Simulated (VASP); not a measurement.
The system is TaF3.

```
Ta F
1.0
     3.90120    0.00000    0.00000
     0.00000    3.90120    0.00000
     0.00000    0.00000    3.90120
Ta F
1 3
Direct
  0.00000 0.00000 0.00000
  0.00000 0.00000 0.50000
  0.00000 0.50000 0.00000
  0.50000 0.00000 0.00000
```

| Item | Value |
| --- | --- |
| Program | VASP 6.6.1 |
| Task | relaxation of cell and atoms |
| Functional | PBE |
| Potentials or basis | VASP PAW PBE potentials, release 64 (Ta_sv_GW, F) |
| Cutoff | 700 eV |
| k mesh | 7 × 7 × 7 |
| Occupations | fermi-dirac, width 0.05 eV |
| Spin | no spin polarisation |
| Hubbard terms | Ta d U = 4.0 eV |

At the start: pressure 30.6 GPa; volume 14.84 Å³/atom.

**Question.** Where does the relaxation end?

**Answer.** Over 4 steps the energy falls by 256.9 meV/atom and the volume is 18.07 Å³/atom (+21.8 %); space group Pm-3m (No. 221, to 0.1 Å) before and after.

Step by step:
```
step  energy change (eV)  largest force (eV/Å)  pressure (GPa)  volume (Å³)
   1              0.0000                0.0000           30.65        59.37
   2             -0.3510                0.0000          -12.17        87.27
   3             -1.0271                0.0000           -0.40        72.58
   4             -1.0275                0.0000           -0.02        72.30
```

Final structure:
```yaml
crystal:
  lattice:
    - [4.16593, 0.00000, 0.00000]
    - [0.00000, 4.16593, 0.00000]
    - [0.00000, 0.00000, 4.16593]
  atoms:
    - { symbol: Ta, position: [0.00000, 0.00000, 0.00000] }
    - { symbol: F, position: [0.00000, 0.00000, 0.50000] }
    - { symbol: F, position: [0.00000, 0.50000, 0.00000] }
    - { symbol: F, position: [0.50000, 0.00000, 0.00000] }
```

Caveat: the volume moved by over 15 % at a fixed basis, so the end points are rough; U without spin polarisation on a metal has little footing.

Timing: the PBE+U cell relaxation behind this (4 atoms in its input) took 2.3 min on one MPI rank of Intel Xeon Platinum 8488C (Sapphire Rapids). Command: `mpirun -np 1 vasp_std > vasp.out`. The host was shared, so the time is rough.
